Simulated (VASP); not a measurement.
SiC8: single point with PBE+D3(BJ)

The system is SiC8, a slab with vacuum.

```
CELL_PARAMETERS angstrom
4.93134 0.00000 0.00000
-2.46567 4.27066 0.00000
0.00000 0.00000 17.30003
ATOMIC_POSITIONS crystal
C 0.33333 0.16667 0.23122
C 0.33333 0.66667 0.23122
C 0.83333 0.16667 0.23122
C 0.83333 0.66667 0.23122
C 0.16667 0.33333 0.23121
C 0.16667 0.83333 0.23121
C 0.66667 0.33333 0.23121
C 0.66667 0.83333 0.23121
Si 0.33333 0.16667 0.42197
```

| Quantity | Value |
| --- | --- |
| Program | VASP 6.6.1 |
| Task | single point |
| Functional | PBE |
| Dispersion | D3(BJ) |
| Potentials or basis | VASP PAW PBE potentials, release 64 (C, Si) |
| Cutoff | 520 eV |
| k mesh | 6 × 6 × 1 |
| Occupations | gaussian, width 0.1 eV |
| Spin | collinear spin |
| Starting moments | [0.0, 0.0, 0.0, 0.0, 0.0, 0.0, 0.0, 0.0, 2.0] μB |

```
Largest force                                         : 0.103 eV/Å
Net moment                                            : 1.94 μB per cell
Site moments                                          : C -0.00, +0.00 (each value once); Si +0.55 μB
Valence electrons inside the program's atomic spheres : C 2.65; Si 1.50
Dispersion energy per atom                            : -0.108 eV
```

Forces on the atoms (eV/Å):
```
C    0.000  0.000  0.102
C   -0.002 -0.001 -0.013
C    0.000  0.003 -0.013
C    0.002 -0.001 -0.013
C   -0.088  0.051 -0.017
C    0.000 -0.101 -0.017
C    0.088  0.051 -0.017
C    0.000  0.000  0.031
Si   0.000  0.000 -0.045
```

Levels at points of the mesh, in eV from the Fermi level:
Spin up:
```tsv
k point	band 15	band 16	band 17	band 18	band 19	band 20	band 21	band 22	band 23	band 24
(0.00, 0.00, 0.00)	-2.46	-2.39	-2.39	-0.31	0.33	0.33	1.66	1.71	1.71	3.49
(0.50, 0.00, 0.00)	-5.06	-2.81	-2.79	-0.91	0.02	0.13	2.78	2.79	4.88	5.02
```
Spin down:
| k point | band 14 | band 15 | band 16 | band 17 | band 18 | band 19 | band 20 | band 21 |
| --- | --- | --- | --- | --- | --- | --- | --- | --- |
| (0.00, 0.00, 0.00) | -3.06 | -2.43 | -2.38 | -2.38 | 1.07 | 1.47 | 1.47 | 1.70 |
| (0.50, 0.00, 0.00) | -5.08 | -5.06 | -2.79 | -2.78 | 0.49 | 1.58 | 1.72 | 2.79 |

Run time: 6.3 min on 1 thread of Intel(R) Xeon(R) Platinum 8259CL CPU @ 2.50GHz (Skylake/Cascade Lake) (shared host), peak memory 0.72 GiB.

Caveat: a moment this small can come from the mesh or the smearing.
